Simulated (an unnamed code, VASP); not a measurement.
**Sr6Te in VASP and in the unnamed code**

The input INCAR:

```
SYSTEM = Sr6Te
  PREC = Accurate
  ENCUT = 600
  EDIFF = 1E-6
  ISMEAR = 0
  SIGMA = 0.1
  LREAL = .FALSE.
  LASPH = .TRUE.
  NELM = 100
  ALGO = Normal
  ISIF = 3
  LWAVE = .FALSE.
  LCHARG = .FALSE.
  GGA = PE
  IBRION = 2
  NSW = 90
  EDIFFG = -0.04
```

File KPOINTS:

```
regular mesh
0
G
  4 4 4
  0 0 0
```

The input POSCAR:

```
Sr6Te
1.0
    5.8563213200      0.0000000000      0.0000000000
    0.0000000000      5.8563213200      0.0000000000
    0.0000000000      0.0000000000      5.8563213200
Sr Te
6 1
Direct
    0.8001218400      0.5000000000      0.5000000000
    0.1998781600      0.5000000000      0.5000000000
    0.5000000000      0.5000000000      0.8001218400
    0.5000000000      0.5000000000      0.1998781600
    0.5000000000      0.1998781600      0.5000000000
    0.5000000000      0.8001218400      0.5000000000
    0.0000000000      0.0000000000      0.0000000000
```

Input for the unnamed code:

```yaml
crystal:
  lattice:
    - [5.85632132, 0.0, 0.0]
    - [0.0, 5.85632132, 0.0]
    - [0.0, 0.0, 5.85632132]
  atoms:
    - { symbol: Sr, position: [0.80012184, 0.5, 0.5] }
    - { symbol: Sr, position: [0.19987816, 0.5, 0.5] }
    - { symbol: Sr, position: [0.5, 0.5, 0.80012184] }
    - { symbol: Sr, position: [0.5, 0.5, 0.19987816] }
    - { symbol: Sr, position: [0.5, 0.19987816, 0.5] }
    - { symbol: Sr, position: [0.5, 0.80012184, 0.5] }
    - { symbol: Te, position: [0.0, 0.0, 0.0] }
basis:
  ecutwfc: 420
kpoints:
  mp_grid: { grid: [4, 4, 4] }
hamiltonian:
  xc: pbe
scf:
  occupations: { method: gaussian, width: 0.1 }
  lower_state_search: "off"
output:
  forces: true
  stress: true
  eigenvalues: true
relax:
  adjacent_minimum: "off"
  f_tol: 0.04
  max_steps: 70
  cell: { stress_tol: 0.4 }
```

Change from the starting cell: species swapped into the LaB6 type (Pm-3m, No. 221).

Alike in both runs: task relaxation of cell and atoms; functional PBE; k mesh 4 × 4 × 4; occupations gaussian, width 0.1 eV; no spin polarisation.

|  | VASP | unnamed code |
| --- | --- | --- |
| version | VASP 6.6.1 | unnamed code |
| potentials or method | VASP PAW PBE potentials, release 64 (Sr_sv, Te), cutoff 600 eV | scalar-relativistic, plane waves, PAW |
| valence electrons in the cell | 66 | 76 |

VASP gave:

- gap on the k mesh at the Fermi level, each at its own relaxed structure (eV): none
- relaxed volume (Å³/atom): 137.63
- relaxed cell length with the largest relative difference (Å): 9.876

Problem. Which values does the unnamed code return?

Solution. gap on the k mesh at the Fermi level, each at its own relaxed structure (eV): none; relaxed volume (Å³/atom): 146.82; relaxed cell length with the largest relative difference (Å): 10.092.

A gap of «none» marks a metal or a gap that the smearing closes. One of these differences is far larger than is usual between the two programs; its cause wasn't traced. VASP's potentials hold 66 valence electrons a cell and the unnamed code's 76, so a difference there can come from the potentials and not from the codes.

Spin-orbit coupling is off throughout. Noted on VASP's run: the volume moved by over 15 %.

Run times:

- unnamed code: 9.6 min of wall time on 1 thread of an Intel Xeon Platinum 8259CL (Skylake/Cascade Lake), started by `dft run input.yaml --threads 1 --pin off --max-ram 2048MiB --backend cpu --events-out ev --progress --plain --runs-dir out`.

Each time is that of a single run on a shared host, so it is rough. The unnamed code's time covers its whole relaxation, of 23 steps. The unnamed code was a development build.
